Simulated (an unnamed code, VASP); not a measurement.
## Two plane-wave programs on Lu

```xyz
4
Lattice="-0.0012 2.4331 2.4295 4.8709 2.4529 -2.4524 -4.8715 2.4555 -2.4504" Properties=species:S:1:pos:R:3 pbc="T T T"
Lu   -0.0002   -0.0006   -0.0007
Lu   -2.4369    4.8987   -2.4617
Lu   -2.4365    2.4445   -0.0102
Lu    0.0002    2.4545   -2.4512
```

Change from the starting cell: cell x4, atoms moved at random (sigma 0.05 Å) and cell strained at random (1.5 %), then relaxed without symmetry.

Alike in both runs: functional PBE; k mesh 6 × 4 × 4; occupations gaussian, width 0.2 eV; no spin polarisation.

The unnamed code relaxed the structure, and its values are those at the end. VASP's run is a single point on that final structure, the one shown.

|  | VASP | unnamed code |
| --- | --- | --- |
| version | VASP 6.6.1 | unnamed code |
| potentials or method | VASP PAW PBE potentials, release 64 (Lu) | scalar-relativistic, plane waves, PAW |
| plane-wave cutoff (eV) | 520 | 420 |
| valence electrons in the cell | 100 | 100 |

|  | VASP | unnamed code | unnamed code less VASP |
| --- | --- | --- | --- |
| gap on the k mesh at the Fermi level (eV) | none | none | - |
| pressure (GPa) | -0.3 | 0.0 | +0.32 |

A gap of «none» marks a metal or a gap that the smearing closes.

Spin-orbit coupling is off throughout.

Time and hardware:

- unnamed code: 180 s of wall time on 1 thread of an Intel Xeon Platinum 8259CL (Skylake/Cascade Lake), started by `dft run input.yaml --threads 1 --pin off --max-ram 3072MiB --backend cpu --events-out ev --progress --plain --runs-dir out`.

Each run was timed once on a shared host, so it is rough. The unnamed code's time covers its whole relaxation, of 4 steps. The unnamed code was a development build.
